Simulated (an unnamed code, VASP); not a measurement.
**One calculation of Tl, two programs**

INCAR

```
SYSTEM = Tl
ALGO = Normal
EDIFF = 1E-6
ENCUT = 500
GGA = LIBXC
GGA_COMPAT = .False.
ISIF = 2
ISMEAR = -5
LASPH = .True.
LCHARG = .False.
LIBXC1 = GGA_X_B88
LIBXC2 = GGA_C_PBE
LREAL = .False.
LWAVE = .False.
NBANDS = 12
NELM = 120
PREC = Accurate
SIGMA = 0.1
```

File KPOINTS:

```
k-points
0
Gamma
  10 10 10
  0 0 0
```

POSCAR

```
Tl
1.0
   -1.9559951735      1.9559951735      1.9559951735
    1.9559951735     -1.9559951735      1.9559951735
    1.9559951735      1.9559951735     -1.9559951735
Tl
1
Direct
    0.0000000000      0.0000000000      0.0000000000
```

The input input.yaml:

```yaml
crystal:
  lattice:
    - [-1.9559951735, 1.9559951735, 1.9559951735]
    - [1.9559951735, -1.9559951735, 1.9559951735]
    - [1.9559951735, 1.9559951735, -1.9559951735]
  atoms:
    - { symbol: Tl, position: [0.0, 0.0, 0.0] }
hamiltonian:
  xc: { exchange: b88, correlation: pbe }
  pseudopotentials: { kind: paw, partial_waves: polarizable }
kpoints:
  mp_grid: { grid: [10, 10, 10] }
scf:
  occupations: { method: tetrahedron }
output:
  forces: true
  stress: true
  write_density: true
  write_potential: true
  elf: true
  volumetric_format: npy
```

Alike in both runs: task single point; functional b88 exchange, pbe correlation; k mesh 10 × 10 × 10; occupations tetrahedron; no spin polarisation.

|  | VASP | unnamed code |
| --- | --- | --- |
| version | VASP 6.6.1 | unnamed code |
| potentials or method | VASP PAW PBE potentials, release 64 (Tl_d) | unnamed-code PAW polarizable |
| plane-wave cutoff (eV) | 500 | 420 |
| valence electrons in the cell | 13 | 13 |

|  | VASP | unnamed code | unnamed code less VASP |
| --- | --- | --- | --- |
| gap on the k mesh at the Fermi level (eV) | none | none | - |
| pressure (GPa) | 1.2 | 1.3 | +0.05 |

VASP's potentials were made for PBE, not for b88 exchange, pbe correlation. A gap of «none» marks a metal or a gap that the smearing closes.

Neither program's run includes spin-orbit coupling.

How long it took:

- unnamed code: 0.58 s of wall time on 2 threads of an Arm Neoverse V2, started by `dft run input.yaml --threads 2 --pin off --max-ram 5120MiB --backend cpu --events-out ev --progress --plain --runs-dir out`.

Each time is that of a single run on a shared host, so it is rough. A run may also have computed things that aren't shown. The unnamed code was a development build.
